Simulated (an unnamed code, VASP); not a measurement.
# P: VASP beside the unnamed code

The input INCAR:

```
  ALGO = Normal
  EDIFF = 1E-7
  ENCUT = 520
  GGA = PS
  ISIF = 2
  ISMEAR = 0
  LASPH = T
  LCHARG = F
  LREAL = F
  LWAVE = F
  NBANDS = 18
  NELM = 60
  PREC = Accurate
  SIGMA = 0.05
```

The input KPOINTS:

```
k-points
0
Gamma
  8 1 6
```

File POSCAR:

```
P
1.0
    3.5471164857      0.0000000000      0.0000000000
    0.0000000000     37.6647268912      0.0000000000
    0.0000000000      0.0000000000      4.2594337445
P
4
Direct
    0.0000000000      0.9696876239      0.5826201324
    0.0000000000      0.0303123761      0.4173798676
    0.5000000000      0.0303123761      0.0826201324
    0.5000000000      0.9696876239      0.9173798676
```

Input for the unnamed code:

```yaml
crystal:
  lattice:
    - [3.5471164857, 0.0, 0.0]
    - [0.0, 37.6647268912, 0.0]
    - [0.0, 0.0, 4.2594337445]
  atoms:
    - { symbol: P, position: [0.0, 0.9696876239, 0.5826201324] }
    - { symbol: P, position: [0.0, 0.0303123761, 0.4173798676] }
    - { symbol: P, position: [0.5, 0.0303123761, 0.0826201324] }
    - { symbol: P, position: [0.5, 0.9696876239, 0.9173798676] }
basis:
  ecutwfc: 420
kpoints:
  mp_grid: { grid: [8, 1, 6] }
hamiltonian:
  xc: pbesol
scf:
  occupations: { method: gaussian, width: 0.05 }
output:
  forces: true
  stress: true
  eigenvalues: true
  write_density: true
  write_potential: true
  elf: true
  volumetric_format: npy
```

Change from the starting cell: strain +0.080 along x and y, -0.040 along z, atoms carried along.

Alike in both runs: task single point; functional PBEsol; k mesh 8 × 1 × 6; occupations gaussian, width 0.05 eV; no spin polarisation.

|  | VASP | unnamed code |
| --- | --- | --- |
| version | VASP 6.6.1 | unnamed code |
| potentials or method | VASP PAW PBE potentials, release 64 (P) | scalar-relativistic, plane waves, PAW |
| plane-wave cutoff (eV) | 520 | 420 |
| valence electrons in the cell | 20 | 20 |

```tsv
	VASP	unnamed code	unnamed code less VASP
gap on the k mesh at the Fermi level (eV)	0.14	0.13	-0.012
least direct gap on the mesh (eV)	0.14	0.13	-0.012
rms of the force components (eV/Å)	0.658	0.654	-0.0042
```

VASP's potentials were made for PBE, not for PBEsol. Atom by atom the forces differ by 0.010 eV/Å (rms over components). The functional is the same, so the differences come from potentials, cutoffs and numerics.

Time and hardware:

|  | VASP | unnamed code |
| --- | --- | --- |
| wall time | not given | 5.9 s |
| run on | 1 core | 2 threads |
| processor | Intel Xeon 6975P-C (Granite Rapids) | AMD EPYC 7R43 (Zen 3) |
| launch command | `mpirun -np 1 vasp_std > vasp.out` | `dft run input.yaml --threads 2 --pin off --max-ram 5120MiB --backend cpu --events-out ev --progress --plain --runs-dir out` |

Each run was timed once on a host shared with other jobs, which can slow it. A run may also have computed things that aren't shown. The unnamed code was a development build.
